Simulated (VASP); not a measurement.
# NaI (Pm-3m) in VASP: further runs, part 2 of 2

VASP 6.6.1.

## 4. Relaxation of cell and atoms, PBE

Input file INCAR:

```
SYSTEM = NaI
PREC = Accurate ; ENCUT = 600
EDIFF = 1E-6 ; ISMEAR = 0
SIGMA = 0.02 ; LREAL = .False.
LASPH = .True. ; NELM = 60
ALGO = Normal ; ISIF = 3
LWAVE = .False. ; LCHARG = .False.
GGA = PE ; IBRION = 2
NSW = 100 ; EDIFFG = -0.01
```

Input file KPOINTS:

```
regular mesh
0
Gamma
  8 8 8
  0 0 0
```

Input file POSCAR:

```
NaI
1.0
    4.0745634149      0.0000000000      0.0000000000
    0.0000000000      4.0745634149      0.0000000000
    0.0000000000      0.0000000000      4.0745634149
Na I
1 1
Direct
    0.0000000000      0.0000000000      0.0000000000
    0.5000000000      0.5000000000      0.5000000000
```

Potentials or basis: VASP PAW PBE potentials, release 64 (Na_pv, I).

On the command line:

```sh
> cat potpaw_PBE.64/Na_pv/POTCAR potpaw_PBE.64/I/POTCAR > POTCAR
> mpirun -np 1 vasp_std > vasp.out
```

OUTCAR:

```text
SYSTEM = NaI
   PREC = Accurate
   ENCUT = 600
   EDIFF = 1E-6
   ISMEAR = 0
   LREAL = .False.
   LASPH = .True.
   NELM = 60
   ISIF = 3
   GGA = PE
   IBRION = 2
   NSW = 100
   EDIFFG = -0.01

 ion  position               nearest neighbor table
   1  0.000  0.000  0.000-
   2  0.500  0.500  0.500-

  LATTYP: Found a simple cubic cell.
 ALAT       =     4.0745634149

  Lattice vectors:

 A1 = (   4.0745634149,   0.0000000000,   0.0000000000)
 A2 = (   0.0000000000,   4.0745634149,   0.0000000000)
 A3 = (   0.0000000000,   0.0000000000,   4.0745634149)

Analysis of symmetry for initial positions (statically):
=====================================================================
 Subroutine PRICEL returns:
 Original cell was already a primitive cell.

 Routine SETGRP: Setting up the symmetry group for a
 simple cubic supercell.

 Subroutine GETGRP returns: Found 48 space group operations
 (whereof 48 operations were pure point group operations)
 out of a pool of 48 trial point group operations.

The static configuration has the point symmetry O_h .

Analysis of symmetry for dynamics (positions and initial velocities):
=====================================================================
 Subroutine PRICEL returns:
 Original cell was already a primitive cell.

 Routine SETGRP: Setting up the symmetry group for a
 simple cubic supercell.

 Subroutine GETGRP returns: Found 48 space group operations
 (whereof 48 operations were pure point group operations)
 out of a pool of 48 trial point group operations.

The dynamic configuration has the point symmetry O_h .

 Subroutine INISYM returns: Found 48 space group operations
 (whereof 48 operations are pure point group operations),
 and found     1 'primitive' translations

----------------------------------------------------------------------------------------

[... 133 lines left out ...]

 number of electron      14.0000011 magnetization

 Free energy of the ion-electron system (eV)
  ---------------------------------------------------
  ext. energy  EPLUGINS =         0.00000000
  ---------------------------------------------------
  free energy    TOTEN  =        -5.07499535 eV

  energy without entropy =       -5.07499535  energy(sigma->0) =       -5.07499535

------------------------ aborting loop because EDIFF is reached ----------------------------------------

  FORCE on cell =-STRESS in cart. coord.  units (eV):
  Direction    XX          YY          ZZ          XY          YZ          ZX
  --------------------------------------------------------------------------------------
  -------------------------------------------------------------------------------------
  Total       -0.0539750     -0.0539750     -0.0539750      0.0000000     -0.0000000      0.0000000
  in kB       -1.2783800     -1.2783800     -1.2783800      0.0000000     -0.0000000      0.0000000
  external PRESSURE =      -1.2783800 kB  Pullay stress =       0.0000000 kB
[... 59 lines left out ...]
--------------------------------------- Ionic step        3  -------------------------------------------

 number of electron      14.0000010 magnetization

 Free energy of the ion-electron system (eV)
  ---------------------------------------------------
  ext. energy  EPLUGINS =         0.00000000
  ---------------------------------------------------
  free energy    TOTEN  =        -5.07521803 eV

  energy without entropy =       -5.07521803  energy(sigma->0) =       -5.07521803

 E-fermi :   1.8932     XC(G=0):  -7.7923

 val. band max:        1.7867870526   @ k =   0.5000   0.5000   0.0000
 cond. band min:       4.0572947986   @ k =   0.0000   0.0000   0.0000
 fundamental gap:      2.2705077460
 Fermi energy:         1.8932129735

 k-point     1 :       0.0000    0.0000    0.0000
  band No.  band energies     occupation
      1     -21.9167      2.00000
      2     -21.9167      2.00000
      3     -21.9167      2.00000
      4      -9.9577      2.00000
      5       1.1607      2.00000
      6       1.1607      2.00000
      7       1.1607      2.00000
      8       4.0573      0.00000
      9       7.4207      0.00000
     10       7.4207      0.00000
     11      12.8839      0.00000
[... 309 lines left out ...]
 k-point    24 :       0.5000    0.3750    0.1250
  band No.  band energies     occupation
      1     -21.9231      2.00000
      2     -21.9219      2.00000
      3     -21.9165      2.00000
      4      -9.3847      2.00000
      5      -0.7705      2.00000
      6      -0.4126      2.00000
      7       1.3418      2.00000
      8       5.0967      0.00000
      9       8.4198      0.00000
     10       8.4844      0.00000
     11       9.7040      0.00000

 [... further k-points ...]

------------------------ aborting loop because EDIFF is reached ----------------------------------------

  FORCE on cell =-STRESS in cart. coord.  units (eV):
  Direction    XX          YY          ZZ          XY          YZ          ZX
  --------------------------------------------------------------------------------------
  -------------------------------------------------------------------------------------
  Total        0.0102306      0.0102306      0.0102306      0.0000000     -0.0000000      0.0000000
  in kB        0.2436538      0.2436538      0.2436538      0.0000000     -0.0000000      0.0000000
  external PRESSURE =       0.2436538 kB  Pullay stress =       0.0000000 kB
[... 17 lines left out ...]
  FREE ENERGIE OF THE ION-ELECTRON SYSTEM (eV)
  ---------------------------------------------------
  free  energy   TOTEN  =        -5.0752180312 eV

  energy  without entropy=       -5.0752180312  energy(sigma->0) =       -5.07521803

 reached required accuracy - stopping structural energy minimisation
```

OSZICAR:

```text
N       E                     dE             d eps       ncg     rms          rms(c)
DAV:   1     0.836075612117E+02    0.83608E+02   -0.73868E+03   770   0.128E+03
DAV:   2     0.264204345934E+01   -0.80966E+02   -0.75041E+02   854   0.244E+02
DAV:   3    -0.495273517647E+01   -0.75948E+01   -0.72289E+01   926   0.719E+01
DAV:   4    -0.520269095579E+01   -0.24996E+00   -0.24961E+00   905   0.130E+01
[... 16 lines left out ...]
       N       E                     dE             d eps       ncg     rms          rms(c)
DAV:   1    -0.507541299935E+01   -0.23948E-03   -0.45038E-03   878   0.989E-01    0.871E-02
DAV:   2    -0.507526021944E+01    0.15278E-03   -0.19857E-04   884   0.170E-01    0.411E-02
DAV:   3    -0.507521847090E+01    0.41749E-04   -0.10673E-04   881   0.108E-01    0.177E-02
DAV:   4    -0.507521803117E+01    0.43973E-06   -0.12183E-06   614   0.138E-02
   3 F= -.50752180E+01 E0= -.50752180E+01  d E =-.222682E-03
```

CONTCAR:

```text
NaI
   1.00000000000000
     4.0670562059141311    0.0000000000000000    0.0000000000000000
     0.0000000000000000    4.0670562059141311   -0.0000000000000000
     0.0000000000000000   -0.0000000000000000    4.0670562059141311
  Na              I
     1     1
Direct
     0.0000000000000000    0.0000000000000000    0.0000000000000000
     0.5000000000000000    0.5000000000000000    0.5000000000000000

  0.00000000E+00  0.00000000E+00  0.00000000E+00
  0.00000000E+00  0.00000000E+00  0.00000000E+00
```

Run time: 36 s. Hardware: 1 thread of Intel Xeon Platinum 8259CL at 2.50GHz (Skylake/Cascade Lake), shared host; peak memory 0.23 GiB.

What came out:

```
Free energy                           : -5.0752 eV
Relaxed volume                        : 33.64 Å³/atom
Relaxed cell                          : a = 4.067 Å, b = 4.067 Å, c = 4.067 Å, α = 90.00°, β = 90.00°, γ = 90.00°
Space group after relaxing (to 0.1 Å) : Pm-3m (No. 221)
Energy gained by relaxing             : 0.1 meV/atom
Ionic steps                           : 3
Pressure after relaxing               : 0.0 GPa
Band gap on the k mesh                : 2.27 eV (least direct gap 2.83 eV)
```

The path:
```csv
step,energy change (eV),largest force (eV/Å),pressure (GPa),volume (Å³)
1,0.0000,0.0000,-0.13,67.65
2,-0.0002,0.0000,-0.07,67.38
3,-0.0002,0.0000,0.02,67.27
```

Final structure:
```
Na I
1.0
     4.06706    0.00000    0.00000
     0.00000    4.06706    0.00000
     0.00000    0.00000    4.06706
Na I
1 1
Direct
  0.00000 0.00000 0.00000
  0.50000 0.50000 0.50000
```

Caveat: spin-orbit coupling is left out, which moves the levels of the heavy elements. A k mesh can miss the band edges.

## 5. Overview

| task | cell | k mesh | cutoff (eV) | smearing | gap on the mesh (eV) | pressure (GPa) |
| --- | --- | --- | --- | --- | --- | --- |
| single point | a = 4.075 Å, 2 atoms | 4 × 4 × 4 | 520 | gaussian 0.1 eV | 2.25 | 0.0 |
| single point | a = 4.062 Å, 2 atoms | 8 × 8 × 8 | 520 | gaussian 0.02 eV | 2.28 | 0.0 |
| relaxation of cell and atoms | relaxed from a = 4.075 Å, 2 atoms | 8 × 8 × 8 | 600 | gaussian 0.02 eV | 2.27 | 0.0 |

Alike in all rows: level PBE; potentials or basis VASP PAW PBE potentials, release 64 (Na_pv, I); no spin polarisation.

Caveats: spin-orbit coupling is left out, which moves the levels of the heavy elements.

Absolute energies hang on the potentials; compare differences alone.
